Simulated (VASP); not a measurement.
Crystal: SiC.

```
Si C
1.0
     3.07600    0.00000    0.00000
    -1.53800    2.66389    0.00000
     0.00000    0.00000    5.04800
Si C
2 2
Direct
  0.33333 0.66667 0.00000
  0.66667 0.33333 0.50000
  0.33333 0.66667 0.38500
  0.66667 0.33333 0.88500
```

Base run:

- Program: VASP 6.6.1
- Functional: LDA
- Potentials or basis: VASP PAW LDA potentials, release 64 (Si, C)
- Cutoff: 600 eV
- k mesh: 12 × 12 × 4
- Occupations: gaussian, width 0.01 eV
- Spin: no spin polarisation

Its results: band gap on the k mesh 2.20 eV (least direct gap 3.98 eV); pressure -3.8 GPa; largest force 0.733 eV/Å.

Question: The run is repeated on the same cell with these changes: functional from LDA to revPBE; potentials or basis from VASP PAW LDA potentials, release 64 (Si, C) to VASP PAW PBE potentials, release 64 (Si, C). What comes out?

Answer: Band gap on the k mesh 2.35 eV (least direct gap 4.10 eV); pressure 5.6 GPa; largest force 0.756 eV/Å.

Caveats: the cell stands under tension (at least some runs); the stress differs along the axes, from 2 to 7 GPa (at least some runs); the PAW data sets were made with another functional, which shifts forces and pressure a little (at least some runs).

A k mesh can miss the band edges.

Wall times with 4 atoms in the input: revPBE single point, 21 s on one MPI rank of Intel Xeon 8481C; LDA single point, 35 s on one MPI rank of Intel Xeon (Emerald Rapids). Launch command: `mpirun -np 1 vasp_std > vasp.out`. This isn't a like-for-like benchmark. The hosts were shared, so the times are rough.
